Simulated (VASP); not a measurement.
# FePt (P4/mmm) in VASP: a series of runs

FePt is run at these levels: PBE; tasks: single point.

Program: VASP 6.6.1. These are calculated values, not measurements. Logs are shortened: lines on timing, memory, paths and dates and some standing lists are left out, and cuts for length are marked.

## Step 1: The cell of the first run

It takes space group P4/mmm (No. 123, tetragonal). The conventional cell has a = 2.724 Å, b = 2.724 Å, c = 3.720 Å, α = 90.00°, β = 90.00°, γ = 90.00°. Fe (site symmetry 4/mmm) has 8 Pt at 2.68 Å and 4 Fe at 2.72 Å within 3.5 Å. Within 3.5 Å of Pt (site symmetry 4/mmm) lie 8 Fe at 2.68 Å and 4 Pt at 2.72 Å.

## Step 2: Single point, PBE, collinear spin, ferromagnetic start

File INCAR:

```
SYSTEM = FePt
  PREC = Accurate
  ENCUT = 520
  EDIFF = 1E-6
  ISMEAR = -1
  SIGMA = 0.05
  LREAL = .False.
  LASPH = .True.
  NELM = 150
  ALGO = Normal
  ISIF = 2
  LWAVE = .False.
  LCHARG = .True.
  ISPIN = 2
  MAGMOM = 1.61 0
  LORBIT = 11
  NUPDOWN = 1.4
  LMAXMIX = 4
  GGA = PE
  LELF = .True.
  LVHAR = .True.
  NBANDS = 20
```

File KPOINTS:

```
Automatic mesh
0
Gamma
  10 10 7
  0 0 0
```

File POSCAR:

```
FePt
1.0
    2.7235000000      0.0000000000      0.0000000000
    0.0000000000      2.7235000000      0.0000000000
    0.0000000000      0.0000000000      3.7200000000
Fe Pt
1 1
Direct
    0.0000000000      0.0000000000      0.0000000000
    0.5000000000      0.5000000000      0.5000000000
```

Potentials or basis: VASP PAW PBE potentials, release 64 (Fe, Pt).

Command:

```sh
$ cat potpaw_PBE.64/Fe/POTCAR potpaw_PBE.64/Pt/POTCAR > POTCAR
$ mpirun -np 1 vasp_std > vasp.out
```

OUTCAR:

```text
SYSTEM = FePt
   PREC = Accurate
   ENCUT = 520
   EDIFF = 1E-6
   ISMEAR = -1
   LREAL = .False.
   LASPH = .True.
   NELM = 150
   ISIF = 2
   ISPIN = 2
   LORBIT = 11
   NUPDOWN = 1.4
   GGA = PE

 ion  position               nearest neighbor table
   1  0.000  0.000  0.000-   2 2.68   2 2.68   2 2.68   2 2.68   2 2.68   2 2.68   2 2.68   2 2.68

   2  0.500  0.500  0.500-   1 2.68   1 2.68   1 2.68   1 2.68   1 2.68   1 2.68   1 2.68   1 2.68

  LATTYP: Found a simple tetragonal cell.
 ALAT       =     2.7235000000
 C/A-ratio  =     1.3658894804

  Lattice vectors:

 A1 = (   2.7235000000,   0.0000000000,   0.0000000000)
 A2 = (   0.0000000000,   2.7235000000,   0.0000000000)
 A3 = (   0.0000000000,   0.0000000000,   3.7200000000)

Analysis of symmetry for initial positions (statically):
=====================================================================
 Subroutine PRICEL returns:
 Original cell was already a primitive cell.

 Routine SETGRP: Setting up the symmetry group for a
 simple tetragonal supercell.

 Subroutine GETGRP returns: Found 16 space group operations
 (whereof 16 operations were pure point group operations)
 out of a pool of 16 trial point group operations.

The static configuration has the point symmetry D_4h.

Analysis of symmetry for dynamics (positions and initial velocities):
=====================================================================
 Subroutine PRICEL returns:
 Original cell was already a primitive cell.

 Routine SETGRP: Setting up the symmetry group for a
 simple tetragonal supercell.

 Subroutine GETGRP returns: Found 16 space group operations
 (whereof 16 operations were pure point group operations)
 out of a pool of 16 trial point group operations.

The dynamic configuration has the point symmetry D_4h.

Analysis of structural, dynamic, and magnetic symmetry:
=====================================================================
 Subroutine PRICEL returns:
 Original cell was already a primitive cell.

 Routine SETGRP: Setting up the symmetry group for a
 simple tetragonal supercell.

 Subroutine GETGRP returns: Found 16 space group operations
 (whereof 16 operations were pure point group operations)
 out of a pool of 16 trial point group operations.

The overall configuration has the point symmetry D_4h.

 Subroutine INISYM returns: Found 16 space group operations
 (whereof 16 operations are pure point group operations),
 and found     1 'primitive' translations

----------------------------------------------------------------------------------------

                                     Primitive cell

  volume of cell :      27.5929

  direct lattice vectors                    reciprocal lattice vectors
     2.723500000  0.000000000  0.000000000     0.367174592  0.000000000  0.000000000
     0.000000000  2.723500000  0.000000000     0.000000000  0.367174592  0.000000000
     0.000000000  0.000000000  3.720000000     0.000000000  0.000000000  0.268817204

  length of vectors
     2.723500000  2.723500000  3.720000000     0.367174592  0.367174592  0.268817204

  position of ions in fractional coordinates (direct lattice)
     0.000000000  0.000000000  0.000000000
     0.500000000  0.500000000  0.500000000

  ion indices of the primitive-cell ions
   primitive index   ion index
                 1           1
                 2           2

----------------------------------------------------------------------------------------

 KPOINTS: Automatic mesh

Automatic generation of k-mesh.
 Grid dimensions read from file:
 generate k-points for:   10   10    7

 Generating k-lattice:

  Cartesian coordinates                     Fractional coordinates (reciprocal lattice)
     0.036717459  0.000000000  0.000000000     0.100000000  0.000000000  0.000000000
     0.000000000  0.036717459  0.000000000     0.000000000  0.100000000  0.000000000
     0.000000000  0.000000000  0.038402458     0.000000000  0.000000000  0.142857143

  Length of vectors
     0.036717459  0.036717459  0.038402458

  Shift w.r.t. Gamma in fractional coordinates (k-lattice)
     0.000000000  0.000000000  0.000000000

 Subroutine IBZKPT returns following result:
 ===========================================

 Found     84 irreducible k-points:

 Following reciprocal coordinates:
            Coordinates               Weight
  0.000000  0.000000  0.000000      1.000000
  0.100000  0.000000  0.000000      4.000000
  0.200000  0.000000  0.000000      4.000000
  0.300000  0.000000  0.000000      4.000000
  0.400000  0.000000  0.000000      4.000000
  0.500000  0.000000  0.000000      2.000000
[... 16 lines left out ...]
  0.100000  0.000000  0.142857      8.000000
  0.200000  0.000000  0.142857      8.000000
 [... further k-points ...]
   k-points           NKPTS =     84   k-points in BZ     NKDIM =     84   number of bands    NBANDS=     20
   number of dos      NEDOS =    301   number of ions     NIONS =      2
   total plane-waves  NPLWV =  11200
   dimension x,y,z NGX =    20 NGY =   20 NGZ =   28
   dimension x,y,z NGXF=    40 NGYF=   40 NGZF=   56
   ions per type =               1   1
   NGX,Y,Z   is equivalent  to a cutoff of  12.21, 12.21, 12.51 a.u.
   NGXF,Y,Z  is equivalent  to a cutoff of  24.42, 24.42, 25.03 a.u.
 SYSTEM =  FePt
   PREC   = accura    normal or accurate (medium, high low for compatibility)
   ISTART =      0    job   : 0-new  1-cont  2-samecut
   ICHARG =      2    charge: 1-file 2-atom 10-const
   ISPIN  =      2    spin polarized calculation?
   LNONCOLLINEAR =      F non collinear calculations
   LSORBIT =      F    spin-orbit coupling
   LASPH  =      T    aspherical Exc in radial PAW
   ENCUT  =  520.0 eV  38.22 Ry    6.18 a.u.   5.06  5.06  6.92*2*pi/ulx,y,z
   NELM   =    150;   NELMIN=  2; NELMDL= -5     # of ELM steps
   EDIFF  = 0.1E-05   stopping-criterion for ELM
   LREAL  =      F    real-space projection
   EDIFFG = 0.1E-04   stopping-criterion for IOM
   NSW    =      0    number of steps for IOM
   IBRION =     -1    ionic relax: 0-MD 1-quasi-New 2-CG
   NFREE  =      0    steps in history (QN), initial steepest desc. (CG)
   ISIF   =      2    stress and relaxation
   ISYM   =      2    0-nonsym 1-usesym 2-fastsym
   POTIM  = 0.5000    time-step for ionic-motion
   TEBEG  =    0.0;   TEEND  =   0.0 temperature during run
   PSTRESS=    0.0 pullay stress
   NELECT =      18.0000    total number of electrons
   NUPDOWN=       1.4000    fix difference up-down
   EMIN   =  10.00;   EMAX   =-10.00  energy-range for DOS
   EFERMI =   0.00;   METHOD = LEGACY
   ISMEAR =    -1;   SIGMA  =   0.05  broadening in eV -4-tet -1-fermi 0-gaus
   EFERMI_NEDOS =   21; number of points for ismear=-14 and -15
   IALGO  =     38    algorithm
   IMIX   =      4    mixing-type and parameters
     AMIX     =   0.40;   BMIX     =  1.00
     AMIX_MAG =   1.60;   BMIX_MAG =  1.00
  volume/ion in A,a.u.               =      13.80        93.10
  Fermi-wavevector in a.u.,A,eV,Ry     =   1.419819  2.683070 27.427809  2.015887
  Thomas-Fermi vector in A             =   2.540800
   LORBIT       =     11    0 simple, 1 ext, 2 COOP (PROOUT), +10 PAW based schemes
   GGA     = PE    functional components
   LHFCALC =     F    Hartree Fock is set to
   AEXX    =    0.0000 exact exchange contribution
   IVDW    =     0    specifies the selected vdW correction
   LEPSILON=     F    determine dielectric tensor
   LRPA    =     F    only Hartree local field effects (RPA)
 spin polarized calculation
  energy-cutoff  :      520.00
  volume of cell :       27.59
 maximum number of plane-waves:       758
   NGX = 11   NGY = 11   NGZ = 13

 number of electron      17.9999998 magnetization       1.3999099

 Free energy of the ion-electron system (eV)
  ---------------------------------------------------
  ext. energy  EPLUGINS =         0.00000000
  ---------------------------------------------------
  free energy    TOTEN  =       -14.26267850 eV

  energy without entropy =      -14.22047945  energy(sigma->0) =      -14.24157897

 E-fermi :   8.8511     XC(G=0): -13.0886

 val. band max:        8.8510036902   @ k =   0.2000   0.2000   0.1429
 cond. band min:       8.3355966866   @ k =   0.4000   0.0000   0.2857
 fundamental gap:     -0.5154070036
 Fermi energy:         8.3338063867

 spin component 1

 k-point     1 :       0.0000    0.0000    0.0000
  band No.  band energies     occupation
      1      -0.8699      1.00000
      2       2.4617      1.00000
      3       2.4786      1.00000
      4       5.5641      1.00000
      5       5.5641      1.00000
      6       6.4757      1.00000
[... 12 lines left out ...]
     19      30.2217      0.00000
     20      30.2217      0.00000
[... 507 lines left out ...]
 k-point    24 :       0.2000    0.0000    0.1429
  band No.  band energies     occupation
      1       0.3281      1.00000
      2       2.8993      1.00000
      3       3.4099      1.00000
      4       4.9484      1.00000
      5       5.8152      1.00000
      6       6.5938      1.00000
[... 12 lines left out ...]
     19      31.7156      0.00000
     20      31.9889      0.00000

 [... further k-points ...]

 spin component 2

 k-point     1 :       0.0000    0.0000    0.0000
  band No.  band energies     occupation
      1      -0.8637      1.00000
      2       2.4904      1.00000
      3       2.6319      1.00000
      4       5.8860      1.00000
      5       5.8860      1.00000
      6       7.3348      1.00000
[... 12 lines left out ...]
     19      30.2561      0.00000
     20      30.2561      0.00000
[... 507 lines left out ...]
 k-point    24 :       0.2000    0.0000    0.1429
  band No.  band energies     occupation
      1       0.3360      1.00000
      2       2.9621      1.00000
      3       3.5252      1.00000
      4       5.0380      1.00000
      5       6.1324      1.00000
      6       6.8786      1.00000
[... 12 lines left out ...]
     19      31.8026      0.00000
     20      32.0651      0.00000

 [... further k-points ...]

------------------------ aborting loop because EDIFF is reached ----------------------------------------

  FORCE on cell =-STRESS in cart. coord.  units (eV):
  Direction    XX          YY          ZZ          XY          YZ          ZX
  --------------------------------------------------------------------------------------
  -------------------------------------------------------------------------------------
  Total       -1.8448260     -1.8448260     -0.8121848      0.0000000      0.0000000      0.0000000
  in kB     -107.1194386   -107.1194386    -47.1593435      0.0000000      0.0000000      0.0000000
  external PRESSURE =     -87.1327402 kB  Pullay stress =       0.0000000 kB

 VOLUME and BASIS-vectors are now :
 -----------------------------------------------------------------------------
  energy-cutoff  :      520.00
  volume of cell :       27.59
      direct lattice vectors                 reciprocal lattice vectors
     2.723500000  0.000000000  0.000000000     0.367174592  0.000000000  0.000000000
     0.000000000  2.723500000  0.000000000     0.000000000  0.367174592  0.000000000
     0.000000000  0.000000000  3.720000000     0.000000000  0.000000000  0.268817204

 POSITION                                       TOTAL-FORCE (eV/Angst)
 -----------------------------------------------------------------------------------
      0.00000      0.00000      0.00000         0.000000      0.000000      0.000000
      1.36175      1.36175      1.86000         0.000000      0.000000      0.000000
 -----------------------------------------------------------------------------------
    total drift:                               -0.000000      0.000000      0.000000

  FREE ENERGIE OF THE ION-ELECTRON SYSTEM (eV)
  ---------------------------------------------------
  free  energy   TOTEN  =       -14.2626784980 eV

  energy  without entropy=      -14.2204794496  energy(sigma->0) =      -14.24157897

 total charge

# of ion       s       p       d       tot
------------------------------------------
    1        0.397   0.436   6.211   7.045
    2        0.712   0.668   7.976   9.357
--------------------------------------------------
tot          1.109   1.105  14.188  16.401

 magnetization (x)

# of ion       s       p       d       tot
------------------------------------------
    1       -0.001  -0.009   1.463   1.454
    2       -0.020  -0.052   0.021  -0.051
--------------------------------------------------
tot         -0.021  -0.061   1.484   1.403
```

Run time: 64 s. Hardware: 1 thread of Intel Xeon 8481C, shared host; peak memory 0.2 GiB.

What came out:

```yaml
Free_energy: -14.2627 eV
Pressure: -8.7 GPa
Net_moment: 1.40 μB per cell
Site_moments: Fe +1.45; Pt -0.05 μB
Valence_electrons_inside_the_program's_atomic_spheres: Fe 7.04; Pt 9.36
```

Stress tensor (GPa, compression positive):
```
-10.71   0.00   0.00
  0.00 -10.71   0.00
  0.00   0.00  -4.72
```

Caveat: the stress differs along the axes, from -11 to -5 GPa; spin-orbit coupling is left out, which moves the levels of the heavy elements; the total moment is fixed, so each spin has its own Fermi level and the state may be an excited one.

(Part 1 of 2 ends here.)
